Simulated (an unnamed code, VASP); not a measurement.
**CsGe2S2: VASP beside the unnamed code**

```
CELL_PARAMETERS angstrom
4.12069 0.00000 0.00000
0.00000 3.59578 0.00000
0.00000 0.00000 16.22722
ATOMIC_POSITIONS crystal
Cs 0.11130 0.00000 0.32594
Cs 0.88870 0.00000 0.83552
Ge 0.61130 0.00000 0.16146
Ge 0.11130 0.50000 0.00000
Ge 0.38870 0.00000 0.66146
Ge 0.88870 0.50000 0.50000
S 0.49760 0.00000 0.01595
S 0.99760 0.50000 0.14551
S 0.50240 0.00000 0.51595
S 0.00240 0.50000 0.64551
```

Alike in both runs: task relaxation of cell and atoms; functional PBE; k mesh 4 × 6 × 1; occupations gaussian, width 0.1 eV; no spin polarisation.

|  | VASP | unnamed code |
| --- | --- | --- |
| version | VASP 6.6.1 | unnamed code |
| potentials or method | VASP PAW PBE potentials, release 64 (Cs_sv, Ge_d, S), cutoff 600 eV | scalar-relativistic, plane waves, PAW |
| valence electrons in the cell | 98 | 98 |

```csv
,VASP,unnamed code,unnamed code less VASP
"gap on the k mesh at the Fermi level, each at its own relaxed structure (eV)",none,none,-
relaxed volume (Å³/atom),30.33,30.40,+0.065
relaxed length of the cell vector where the two differ most in proportion (Å),5.242,5.259,+0.0171
```

A gap of «none» marks a metal or a gap that the smearing closes.

The k mesh is coarse, so the values compare programs but aren't converged. Neither program's run includes spin-orbit coupling. Noted on VASP's run: the volume moved by over 15 %.

Run times:

|  | VASP | unnamed code |
| --- | --- | --- |
| wall time | not given | 8.0 min |
| run on | 1 core | 1 thread |
| processor | AMD EPYC 9R45 (Zen 5) | Intel Xeon at 2.5 GHz (Skylake/Cascade Lake) |
| launch command | `mpirun -np 1 vasp_std > vasp.out` | `dft run input.yaml --threads 1 --pin off --max-ram 2560MiB --backend cpu --events-out ev --progress --plain --runs-dir out` |

Each time is that of a single run on a host shared with other jobs, which can slow it. The unnamed code's time covers its whole relaxation, of 15 steps. The unnamed code was a development build.
